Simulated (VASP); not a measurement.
A run of VASP 6.6.1:

Contents of INCAR:

```
  PREC = Accurate
  ENCUT = 520
  EDIFF = 1E-6
  ISMEAR = -1
  SIGMA = 0.05
  LREAL = Auto
  LASPH = True
  NELM = 120
  ALGO = Normal
  ISIF = 2
  LWAVE = False
  LCHARG = False
  GGA = PS
  NBANDS = 488
  GGA_COMPAT = False
```

File KPOINTS:

```
regular mesh
0
Gamma
  1 1 1
```

Contents of POSCAR:

```
Ti36O71
1.0
   11.3112820000      0.0000050000     -0.0000270000
    0.0000050000     11.3112820000     -0.0000270000
   -0.0000230000     -0.0000230000      9.5483880000
Ti O
36 71
Direct
    0.9996510000      0.0000970000      0.0002430000
    0.0003800000      0.3313860000      0.9998520000
    0.0003790000      0.6688080000      0.9998350000
    0.3332570000      0.0000970000      0.9955170000
    0.3332590000      0.3269130000      0.9964200000
    0.3332620000      0.6732820000      0.9964180000
    0.6669100000      0.0000950000      0.0001920000
    0.6662150000      0.3312760000      0.9998090000
    0.6662170000      0.6689220000      0.9997970000
    0.0005240000      0.1663390000      0.2511790000
    0.9952260000      0.5001090000      0.2440440000
    0.0005260000      0.8338680000      0.2511740000
    0.3333270000      0.1648760000      0.2501310000
    0.3338380000      0.5000960000      0.2260890000
    0.3333260000      0.8353150000      0.2501320000
    0.6661400000      0.1663010000      0.2512030000
    0.6692220000      0.5001070000      0.2440110000
    0.6661390000      0.8339100000      0.2512010000
    0.1654760000      0.0001050000      0.7493640000
    0.1667260000      0.3321050000      0.7511020000
    0.1667300000      0.6681040000      0.7511000000
    0.5011030000      0.0001050000      0.7493740000
    0.4997960000      0.3320240000      0.7511610000
    0.4997970000      0.6681850000      0.7511520000
    0.8333090000      0.0001020000      0.7503690000
    0.8332910000      0.3301750000      0.7522780000
    0.8332890000      0.6700280000      0.7522600000
    0.1673500000      0.1663280000      0.4993210000
    0.1471680000      0.5001010000      0.5076840000
    0.1673510000      0.8338680000      0.4993210000
    0.4992610000      0.1663130000      0.4992690000
    0.5196420000      0.5000950000      0.5081320000
    0.4992640000      0.8338870000      0.4992690000
    0.8333290000      0.1665020000      0.4992150000
    0.8333750000      0.5000880000      0.5111330000
    0.8333300000      0.8336790000      0.4992070000
    0.0002190000      0.0001000000      0.2093490000
    0.0057110000      0.3347060000      0.2100880000
    0.0057130000      0.6654950000      0.2100830000
    0.3333240000      0.0000980000      0.2060250000
    0.3337520000      0.3318700000      0.2035780000
    0.3337480000      0.6683320000      0.2035690000
    0.6665470000      0.0001010000      0.2092990000
    0.6608310000      0.3345730000      0.2100300000
    0.6608240000      0.6656250000      0.2100330000
    0.0006750000      0.1697200000      0.4592100000
    0.9956190000      0.5001110000      0.4577690000
    0.0006750000      0.8304740000      0.4592070000
    0.3332900000      0.1654760000      0.4572080000
    0.3332920000      0.8347240000      0.4572060000
    0.6659540000      0.1698450000      0.4592600000
    0.6710490000      0.5000680000      0.4584670000
    0.6659530000      0.8303620000      0.4592550000
    0.9992860000      0.1670060000      0.0425420000
    0.0022430000      0.5000990000      0.0434740000
    0.9992930000      0.8331900000      0.0425400000
    0.3331980000      0.1651410000      0.0387050000
    0.3332960000      0.5000970000      0.0338850000
    0.3331940000      0.8350550000      0.0386960000
    0.6672770000      0.1669670000      0.0424760000
    0.6637600000      0.5000970000      0.0436450000
    0.6672810000      0.8332270000      0.0424760000
    0.9996630000      0.0001050000      0.7915490000
    0.9997630000      0.3332900000      0.7920590000
    0.9997660000      0.6669160000      0.7920470000
    0.3332900000      0.0001020000      0.7892880000
    0.3332750000      0.3328620000      0.7903620000
    0.3332810000      0.6673430000      0.7903560000
    0.6669100000      0.0001020000      0.7915400000
    0.6668210000      0.3332630000      0.7919710000
    0.6668220000      0.6669440000      0.7919720000
    0.1670400000      0.1662260000      0.2914090000
    0.1861400000      0.5001010000      0.3154170000
    0.1670410000      0.8339680000      0.2914080000
    0.4996310000      0.1659990000      0.2914770000
    0.4824940000      0.5001070000      0.3144070000
    0.4996310000      0.8342000000      0.2914720000
    0.8333220000      0.1689280000      0.2919990000
    0.8328750000      0.5001070000      0.2863640000
    0.8333240000      0.8312670000      0.2919950000
    0.1660680000      0.0001000000      0.9568650000
    0.1665630000      0.3324180000      0.9579380000
    0.1665640000      0.6677740000      0.9579270000
    0.5004810000      0.0000980000      0.9568680000
    0.5000020000      0.3322710000      0.9578220000
    0.5000050000      0.6679250000      0.9578180000
    0.8333030000      0.0000940000      0.9583580000
    0.8332440000      0.3348810000      0.9602650000
    0.8332460000      0.6653100000      0.9602600000
    0.1669300000      0.0001000000      0.5400460000
    0.1755990000      0.3366210000      0.5412070000
    0.1756090000      0.6635780000      0.5411980000
    0.4996610000      0.0001010000      0.5400430000
    0.4906900000      0.3367060000      0.5410890000
    0.4907160000      0.6634920000      0.5410870000
    0.8332950000      0.0000980000      0.5406270000
    0.8334500000      0.3336450000      0.5430450000
    0.8334240000      0.6665550000      0.5430430000
    0.1653080000      0.1671140000      0.7066540000
    0.1646630000      0.5001030000      0.7113630000
    0.1653130000      0.8330900000      0.7066500000
    0.5012850000      0.1671200000      0.7066070000
    0.5020930000      0.5001010000      0.7114940000
    0.5012840000      0.8330860000      0.7066030000
    0.8333070000      0.1665000000      0.7088820000
    0.8333370000      0.5001010000      0.7095000000
    0.8333080000      0.8337010000      0.7088820000
```

Potentials or basis: VASP PAW PBE potentials, release 64 (Ti_sv, O).

Run with:

```bash
$ cat potpaw_PBE.64/Ti_sv/POTCAR potpaw_PBE.64/O/POTCAR > POTCAR
$ mpirun -np 1 vasp_gam > vasp.out
```

Hardware: 1 thread of Intel(R) Xeon(R) Platinum 8375C CPU @ 2.90GHz (Ice Lake) (shared host).

**Question.** How long does it take, and how much memory?

**Answer.** Wall time 20 min on 1 thread of Intel(R) Xeon(R) Platinum 8375C CPU @ 2.90GHz (Ice Lake) (shared host), peak memory 1 GiB. Counts: scf iterations 21, k points 1.
